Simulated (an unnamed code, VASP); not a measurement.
# Two plane-wave programs on NbP

```
Nb P
1.0
    -1.66750    1.66750    5.68950
     1.66750   -1.66750    5.68950
     1.66750    1.66750   -5.68950
Nb P
2 2
Direct
  0.75007 0.75007 0.00000
  0.50007 0.00007 0.50000
  0.33256 0.33256 0.00000
  0.08256 0.58256 0.50000
```

Alike in both runs: functional PBE; k mesh 18 × 18 × 18; occupations gaussian, width 0.1 eV; no spin polarisation.

The unnamed code relaxed the structure, and its values are those at the end. VASP's run is a single point on that final structure, the one shown.

```csv
,VASP,unnamed code
version,VASP 6.6.1,unnamed code
potentials or method,"VASP PAW PBE potentials, release 64 (Nb_sv, P)","scalar-relativistic, plane waves, PAW"
plane-wave cutoff (eV),520,420
valence electrons in the cell,36,36
```

|  | VASP | unnamed code | unnamed code less VASP |
| --- | --- | --- | --- |
| gap on the k mesh at the Fermi level (eV) | none | none | - |
| pressure (GPa) | 1.8 | 2.2 | +0.40 |

A gap of «none» marks a metal or a gap that the smearing closes. The unnamed code's warnings: stress scf threshold loose.

Run times:

- unnamed code: 26 s of wall time on 4 threads of an Intel Xeon 6975P-C (Granite Rapids), started by `dft run input.yaml --threads 4 --pin off --max-ram 10240MiB --backend cpu --events-out ev --progress --plain --runs-dir out`.

Each time is that of a single run on a host shared with other jobs, which can slow it. The unnamed code's time covers its whole relaxation, of 3 steps. The unnamed code was a development build. These times show the scale of the cost.
